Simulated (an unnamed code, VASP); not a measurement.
## ZnSeS in VASP and in the unnamed code

The input INCAR:

```
SYSTEM = ZnSeS
ALGO     = Normal         ! electronic algorithm
EDIFF    = 1E-6           ! SCF threshold, eV
ENCUT    = 520            ! plane-wave cutoff, eV
GGA      = PE             ! functional
ISIF     = 2              ! what is computed and relaxed
ISMEAR   = 0              ! smearing method
LASPH    = .TRUE.         ! aspherical terms in the spheres
LCHARG   = .FALSE.        ! write CHGCAR
LREAL    = .FALSE.        ! projectors in reciprocal space
LWAVE    = .FALSE.        ! write WAVECAR
NBANDS   = 33             ! bands
NELM     = 100            ! most SCF steps
PREC     = Accurate       ! precision mode
SIGMA    = 0.1            ! smearing width, eV
```

KPOINTS

```
k-points
0
G
  4 4 2
  0 0 0
```

Contents of POSCAR:

```
ZnSeS
1.0
    4.0477335673      0.0000000000      0.0000000000
    1.9284767919      4.7644515217      0.0000000000
    0.5993345591      1.7105707474      7.6202578288
Zn Se S
2 2 2
Direct
    0.5178585013      0.9609200420      0.9517272887
    0.6054147784      0.4393813473      0.4439185171
    0.4924580947      0.4883652729      0.1366989569
    0.4310054760      0.0284577618      0.6384171539
    0.9171143267      0.0829666412      0.0776658771
    0.0361488228      0.4999089349      0.5849055396
```

Input for the unnamed code:

```yaml
crystal:
  lattice:
    - [4.0477335673, 0.0, 0.0]
    - [1.9284767919, 4.7644515217, 0.0]
    - [0.5993345591, 1.7105707474, 7.6202578288]
  atoms:
    - { symbol: Zn, position: [0.5178585013, 0.960920042, 0.9517272887] }
    - { symbol: Zn, position: [0.6054147784, 0.4393813473, 0.4439185171] }
    - { symbol: Se, position: [0.4924580947, 0.4883652729, 0.1366989569] }
    - { symbol: Se, position: [0.431005476, 0.0284577618, 0.6384171539] }
    - { symbol: S, position: [0.9171143267, 0.0829666412, 0.0776658771] }
    - { symbol: S, position: [0.0361488228, 0.4999089349, 0.5849055396] }
basis:
  ecutwfc: 420
kpoints:
  mp_grid: { grid: [4, 4, 2] }
hamiltonian:
  xc: pbe
scf:
  occupations: { method: gaussian, width: 0.1 }
  lower_state_search: "off"
output:
  forces: true
  stress: true
  eigenvalues: true
```

Change from the starting cell: the structure that the rattled cell fell into.

Alike in both runs: task single point; functional PBE; k mesh 4 × 4 × 2; occupations gaussian, width 0.1 eV; no spin polarisation.

|  | VASP | unnamed code |
| --- | --- | --- |
| version | VASP 6.6.1 | unnamed code |
| potentials or method | VASP PAW PBE potentials, release 64 (Zn, Se, S), cutoff 520 eV | scalar-relativistic, plane waves, PAW |
| valence electrons in the cell | 48 | 68 |

|  | VASP | unnamed code | unnamed code less VASP |
| --- | --- | --- | --- |
| gap on the k mesh at the Fermi level (eV) | 0.67 | 0.66 | -0.009 |
| least direct gap on the mesh (eV) | 1.25 | 1.24 | -0.013 |
| pressure (GPa) | 1.1 | 1.0 | -0.10 |
| traceless stress, the component that is largest in VASP (GPa) | 1.09 | 1.17 | +0.087 |
| rms of the force components (eV/Å) | 0.030 | 0.027 | -0.0029 |

Atom by atom the forces differ by 0.013 eV/Å (rms over components). VASP's potentials hold 48 valence electrons a cell and the unnamed code's 68, so a difference there can come from the potentials and not from the codes.

Run times:

- unnamed code: 5.1 s of wall time on 1 thread of an Intel Xeon Gold 6455B (Sapphire Rapids), started by `dft run input.yaml --threads 1 --pin off --max-ram 2560MiB --backend cpu --events-out ev --progress --plain --runs-dir out`.

Each run was timed once on a host shared with other jobs, which can slow it. A run may also have computed things that aren't shown. The unnamed code was a development build.
